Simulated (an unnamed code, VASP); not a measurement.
Re4RuW: VASP beside the unnamed code

Contents of INCAR:

```
  ALGO = Normal
  EDIFF = 1E-6
  ENCUT = 520
  GGA = PE
  ISIF = 2
  ISMEAR = 0
  LASPH = T
  LCHARG = F
  LREAL = F
  LWAVE = F
  NBANDS = 37
  NELM = 100
  PREC = Accurate
  SIGMA = 0.1
```

KPOINTS

```
k-points
0
Gamma
  6 6 2
```

The input POSCAR:

```
Re4RuW
1.0
    3.5378099600      0.0000000000      0.0000000000
   -1.7689049800      3.0638333000      0.0000000000
    0.0000000000      0.0000000000      9.0028218900
Re Ru W
4 1 1
Direct
    0.3333333300      0.6666666700      0.3689359500
    0.3333333300      0.6666666700      0.6310640500
    0.6666666700      0.3333333300      0.6310640500
    0.6666666700      0.3333333300      0.3689359500
    0.0000000000      0.0000000000      0.5000000000
    0.0000000000      0.0000000000      0.0000000000
```

Input for the unnamed code:

```yaml
crystal:
  lattice:
    - [3.53780996, 0.0, 0.0]
    - [-1.76890498, 3.0638333, 0.0]
    - [0.0, 0.0, 9.00282189]
  atoms:
    - { symbol: Re, position: [0.33333333, 0.66666667, 0.36893595] }
    - { symbol: Re, position: [0.33333333, 0.66666667, 0.63106405] }
    - { symbol: Re, position: [0.66666667, 0.33333333, 0.63106405] }
    - { symbol: Re, position: [0.66666667, 0.33333333, 0.36893595] }
    - { symbol: Ru, position: [0.0, 0.0, 0.5] }
    - { symbol: W, position: [0.0, 0.0, 0.0] }
basis:
  ecutwfc: 420
kpoints:
  mp_grid: { grid: [6, 6, 2] }
hamiltonian:
  xc: pbe
scf:
  occupations: { method: gaussian, width: 0.1 }
  lower_state_search: "off"
output:
  forces: true
  stress: true
  eigenvalues: true
```

Alike in both runs: task single point; functional PBE; k mesh 6 × 6 × 2; occupations gaussian, width 0.1 eV; no spin polarisation.

```csv
,VASP,unnamed code
version,VASP 6.6.1,unnamed code
potentials or method,"VASP PAW PBE potentials, release 64 (Re, Ru_pv, W_sv)","scalar-relativistic, plane waves, PAW"
plane-wave cutoff (eV),520,420
valence electrons in the cell,56,90
```

```tsv
	VASP	unnamed code	unnamed code less VASP
gap on the k mesh at the Fermi level (eV)	none	none	-
rms of the force components (eV/Å)	6.729	6.497	-0.2320
```

Atom by atom the forces differ by 0.232 eV/Å (rms over components). A gap of «none» marks a metal or a gap that the smearing closes. VASP's potentials hold 56 valence electrons a cell and the unnamed code's 90, so a difference there can come from the potentials and not from the codes.

Neither program's run includes spin-orbit coupling.

How long it took:

- unnamed code: 4 s of wall time on 1 thread of an AMD EPYC 7B13 (Zen 3), started by `dft run input.yaml --threads 1 --pin off --max-ram 2560MiB --backend cpu --events-out ev --progress --plain --runs-dir out`.

Each run was timed once on a shared host, so it is rough. A time includes anything else that the run computed. The unnamed code was a development build.
